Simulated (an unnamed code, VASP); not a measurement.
**One calculation of MoSeO, two programs**

```
Mo O Se
1.0
     3.05772   -0.02293    0.00000
    -1.54872    2.65953    0.00000
     0.00000    0.00000   30.15497
Mo O Se
1 1 1
Direct
  0.33421 0.66670 0.30567
  0.66590 0.33334 0.34222
  0.66655 0.33330 0.24748
```

Change from the starting cell: shear_xy strain -1.5%.

Alike in both runs: task single point; functional PBE; k mesh 12 × 12 × 1; occupations fermi-dirac, width 0.02 eV; no spin polarisation.

|  | VASP | unnamed code |
| --- | --- | --- |
| version | VASP 6.6.1 | unnamed code |
| potentials or method | VASP PAW PBE potentials, release 64 (Mo_sv, O, Se) | plane waves, PAW |
| plane-wave cutoff (eV) | 520 | 420 |
| valence electrons in the cell | 26 | 36 |

The unnamed code gave:

* gap on the k mesh at the Fermi level (eV): 0.79
* rms of the force components (eV/Å): 0.146

Problem. Estimate VASP's values.

Solution. gap on the k mesh at the Fermi level (eV): 0.79; rms of the force components (eV/Å): 0.168.

Atom by atom the forces differ by 0.022 eV/Å (rms over components). With one functional, cell and mesh, what is left measures potentials, basis and numerics. VASP's potentials hold 26 valence electrons a cell and the unnamed code's 36, so a difference there can come from the potentials and not from the codes.

Run times:

|  | VASP | unnamed code |
| --- | --- | --- |
| wall time | not given | 6.7 s |
| run on | 1 core | 4 threads |
| processor | AMD EPYC 9R45 (Zen 5) | AMD EPYC 9R45 (Zen 5) |
| launch command | `mpirun -np 1 vasp_std > vasp.out` | `dft run input.yaml --threads 4 --pin off --max-ram 5529MiB --backend cpu --events-out ev --progress --plain --runs-dir out` |

Each time is that of a single run on a shared host, so it is rough. A time includes anything else that the run computed. The unnamed code was a development build.
